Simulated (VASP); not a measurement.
Input of a VASP 6.6.1 run:

The input INCAR:

```
SYSTEM = CaO
PREC = Accurate
ENCUT = 520
EDIFF = 1E-8
ISMEAR = -1
SIGMA = 0.02
LREAL = .False.
LASPH = .True.
NELM = 120
ALGO = Normal
ISIF = 2
LWAVE = .False.
LCHARG = .False.
GGA = PE
LEFG = .True.
NBANDS = 15
GGA_COMPAT = .False.
```

The input KPOINTS:

```
regular mesh
0
Gamma
  9 9 9
  0 0 0
```

File POSCAR:

```
CaO
1.0
    0.0000000000      2.4065000000      2.4065000000
    2.4065000000      0.0000000000      2.4065000000
    2.4065000000      2.4065000000      0.0000000000
Ca O
1 1
Direct
    0.0000000000      0.0000000000      0.0000000000
    0.5000000000      0.5000000000      0.5000000000
```

Potentials or basis: VASP PAW PBE potentials, release 64 (Ca_sv, O).

The run is started by

```bash
$ cat potpaw_PBE.64/Ca_sv/POTCAR potpaw_PBE.64/O/POTCAR > POTCAR
$ mpirun -np 1 vasp_std > vasp.out
```

Task: What does it give for the band gap on the k mesh?

Result: 3.69 eV (least direct gap 4.07 eV).

Task: Predict the pressure.

Result: 1.8 GPa.

Caveat: an odd mesh through Γ misses points on the zone boundary, where band edges can lie. As with any semilocal functional, this PBE gap is likely too small.

Cost: the VASP run behind this (2 atoms in its input) needed 16 s of wall time on one MPI rank of Intel Xeon 8481C. The host was shared with other jobs, which can slow a run.
